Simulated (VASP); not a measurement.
Input of a VASP 6.6.1 run:

File INCAR:

```
PREC = Accurate ; ENCUT = 600
EDIFF = 1E-6 ; ISMEAR = 0
SIGMA = 0.2 ; LREAL = F
LASPH = T ; NELM = 120
ALGO = Normal ; ISIF = 2
LWAVE = F ; LCHARG = F
GGA = PE ; NBANDS = 23
GGA_COMPAT = F
```

KPOINTS

```
Automatic mesh
0
Gamma
  6 6 6
```

POSCAR

```
Sn2C
1.0
   -2.2996162719      2.2996162719      3.7334997509
    2.2996162719     -2.2996162719      3.7334997509
    2.2996162719      2.2996162719     -3.7334997509
Sn C
2 1
Direct
    0.7799232441      0.7799232441      0.0000000000
    0.2200767559      0.2200767559      0.0000000000
    0.5000000000      0.5000000000      0.0000000000
```

Potentials or basis: VASP PAW PBE potentials, release 64 (Sn_d, C).

Launch:

```sh
$ cat potpaw_PBE.64/Sn_d/POTCAR potpaw_PBE.64/C/POTCAR > POTCAR
$ mpirun -np 1 vasp_std > vasp.out
```

**Question.** Predict the pressure.

**Answer.** -0.3 GPa.

**Question.** Predict the band gap on the k mesh.

**Answer.** Zero (bands 16 and 17 overlap by 0.63 eV).

**Question.** Estimate the largest force.

**Answer.** 0.066 eV/Å.

Stress tensor (GPa, compression positive):
```
-0.59  0.00  0.00
 0.00 -0.59  0.00
 0.00  0.00  0.13
```

Caveat: semilocal functionals underestimate gaps, and a narrow one can read as zero; spin-orbit coupling is left out, which moves the levels of the heavy elements.

The PBE single point behind this (3 atoms in its input) took 2.2 min on one MPI rank of Intel Xeon 8481C. The host was shared, so the time is rough.
